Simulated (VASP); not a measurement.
Crystal: Sc.

```
CELL_PARAMETERS angstrom
3.27547 0.00000 0.00000
-1.63774 2.83664 0.00000
0.00000 0.00000 5.10513
ATOMIC_POSITIONS crystal
Sc 0.33333 0.66667 0.25000
Sc 0.66667 0.33333 0.75000
```

Base run:

```yaml
Program: VASP 6.6.1
Functional: PBE
Potentials_or_basis: VASP PAW PBE potentials, release 64 (Sc_sv)
Cutoff: 500 eV
k_mesh: 9 × 9 × 5
Occupations: fermi-dirac, width 0.05 eV
Spin: no spin polarisation
```

Its results: band gap on the k mesh zero (bands 11 and 12 overlap by 1.32 eV); pressure 2.3 GPa.

The run is repeated on the same cell with these changes: functional from PBE to PBEsol. What comes out?

Band gap on the k mesh zero (bands 11 and 12 overlap by 1.32 eV); pressure -0.1 GPa.

PBEsol binds more tightly than PBE, so the same cell stands under less pressure.

Caveats: the PAW data sets were made with another functional, which shifts forces and pressure a little (at least some runs).

Wall-clock times with 2 atoms in the input: PBE single point, 18 s on one MPI rank of Intel Xeon 8481C; PBEsol single point, 25 s on one MPI rank of Intel Xeon (Emerald Rapids). Launch command: `mpirun -np 1 vasp_std > vasp.out`. This isn't a like-for-like benchmark. The hosts were shared with other jobs.
